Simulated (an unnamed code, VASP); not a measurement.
## One calculation of SiB4C, two programs

```
CELL_PARAMETERS angstrom
3.28778 0.00000 0.00000
0.00000 3.28778 0.00000
0.00000 0.00000 5.04575
ATOMIC_POSITIONS crystal
Si 0.00000 0.00000 0.00000
B 0.00000 0.00000 0.64892
B 0.50000 0.50000 0.18714
B 0.50000 0.50000 0.81286
B 0.00000 0.00000 0.35108
C 0.50000 0.50000 0.50000
```

Change from the starting cell: species swapped into the LaNdC4 type (P4/mmm, No. 123).

Alike in both runs: functional PBE; k mesh 6 × 6 × 4; occupations gaussian, width 0.1 eV; no spin polarisation.

The unnamed code relaxed the structure, and its values are those at the end. VASP's run is a single point on that final structure, the one shown.

```csv
,VASP,unnamed code
version,VASP 6.6.1,unnamed code
potentials or method,"VASP PAW PBE potentials, release 64 (Si, B, C)","scalar-relativistic, plane waves, PAW"
plane-wave cutoff (eV),520,420
valence electrons in the cell,20,20
```

|  | VASP | unnamed code | unnamed code less VASP |
| --- | --- | --- | --- |
| gap on the k mesh at the Fermi level (eV) | none | none | - |
| pressure (GPa) | -0.1 | 0.0 | +0.13 |
| rms of the force components (eV/Å) | 0.010 | 0.004 | -0.0056 |

A gap of «none» marks a metal or a gap that the smearing closes.

Run times:

|  | unnamed code | VASP |
| --- | --- | --- |
| wall time | 14 s | not given |
| run on | 1 thread | 1 core |
| processor | Intel Xeon 6975P-C (Granite Rapids) | Intel Xeon 6975P-C (Granite Rapids) |
| launch command | `dft run input.yaml --threads 1 --pin off --max-ram 2560MiB --backend cpu --events-out ev --progress --plain --runs-dir out` | `mpirun -np 1 vasp_std > vasp.out` |

Each time is that of a single run on a shared host, so it is rough. The unnamed code's time covers its whole relaxation, of 10 steps. The unnamed code was a development build.
